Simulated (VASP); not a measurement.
Write the native input for VASP 6.6.1 that does the following.

```
Task                   : single point
Functional             : PBE
Potentials or basis    : VASP PAW PBE potentials, release 64 (W_sv, N)
Cutoff                 : 600 eV
k mesh                 : 5 × 5 × 5
Occupations            : gaussian, width 0.1 eV
Spin                   : no spin polarisation
Dipole correction      : no
Further INCAR settings : ALGO = Normal; EDIFF = 1e-06; NBANDS = 40
```

The structure of W3N4 lies in POSCAR:

```
W3N4
1.0
    4.1220000000      0.0000000000      0.0000000000
    0.0000000000      4.1220000000      0.0000000000
    0.0000000000      0.0000000000      4.1220000000
W N
3 4
Direct
    0.5000000000      0.5000000000      0.0000000000
    0.0000000000      0.5000000000      0.5000000000
    0.5000000000      0.0000000000      0.5000000000
    0.5000000000      0.5000000000      0.5000000000
    0.5000000000      0.0000000000      0.0000000000
    0.0000000000      0.5000000000      0.0000000000
    0.0000000000      0.0000000000      0.5000000000
```

These files were run (other wordings do the same):

INCAR

```
SYSTEM = W3N4
PREC = Accurate ; ENCUT = 600
EDIFF = 1E-6 ; ISMEAR = 0
SIGMA = 0.1 ; LREAL = .False.
LASPH = .True. ; NELM = 120
ALGO = Normal ; ISIF = 2
LWAVE = .False. ; LCHARG = .False.
GGA = PE ; NBANDS = 40
GGA_COMPAT = .False.
```

KPOINTS

```
Automatic mesh
0
Gamma
  5 5 5
  0 0 0
```

Potentials or basis: VASP PAW PBE potentials, release 64 (W_sv, N).

Launch:

```sh
$ cat potpaw_PBE.64/W_sv/POTCAR potpaw_PBE.64/N/POTCAR > POTCAR
$ mpirun -np 1 vasp_std > vasp.out
```

Results of the run:

* Pressure: 28.3 GPa
* Band gap on the k mesh: zero (bands 31 and 32 overlap by 1.92 eV)

Caveat: the cell stands under pressure; spin-orbit coupling is left out, which moves the levels of the heavy elements.

Run time: 22 s on 1 thread of Intel Xeon 8481C, with other jobs on the host, peak memory 0.21 GiB.
